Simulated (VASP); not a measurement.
**Rh: single point with r2SCAN**

Crystal: Rh.

```xyz
2
Lattice="2.7391 0.0000 0.0000 -1.3695 2.3721 0.0000 0.0000 0.0000 4.4142" Properties=species:S:1:pos:R:3 pbc="T T T"
Rh    0.0000    1.5814    1.1036
Rh    1.3695    0.7907    3.3107
```

This isn't the form of Rh at room conditions, which is fcc.

* Program: VASP 6.6.1
* Task: single point
* Functional: r2SCAN
* Potentials or basis: VASP PAW PBE potentials, release 64 (Rh_sv_GW)
* Cutoff: 680 eV
* k mesh: 15 × 15 × 8
* Occupations: fermi-dirac, width 0.1 eV
* Spin: no spin polarisation
* Dipole correction: no
* Further INCAR settings: ALGO = Normal; EDIFF = 1e-06; NBANDS = 24

```
Pressure               : -9.7 GPa
Band gap on the k mesh : zero (bands 17 and 18 overlap by 2.24 eV)
```

Stress tensor (GPa, compression positive):
```
 -9.51   0.00   0.00
  0.00  -9.51   0.00
  0.00   0.00 -10.16
```

Levels at points of the mesh, in eV from the Fermi level:
| k point | band 15 | band 16 | band 17 | band 18 | band 19 | band 20 |
| --- | --- | --- | --- | --- | --- | --- |
| (0.00, 0.00, 0.00) | -2.43 | -1.88 | -1.88 | 0.14 | 0.14 | 0.98 |
| (0.00, 0.00, 0.50) | -3.05 | -3.05 | -0.43 | -0.43 | -0.43 | -0.43 |

Run time: 5.3 min on 1 thread of Intel(R) Xeon(R) Platinum 8259CL CPU @ 2.50GHz (Skylake/Cascade Lake), on a shared host, peak memory 0.28 GiB.

Caveat: the cell stands under tension; the PAW data sets were made with another functional, which shifts forces and pressure a little.
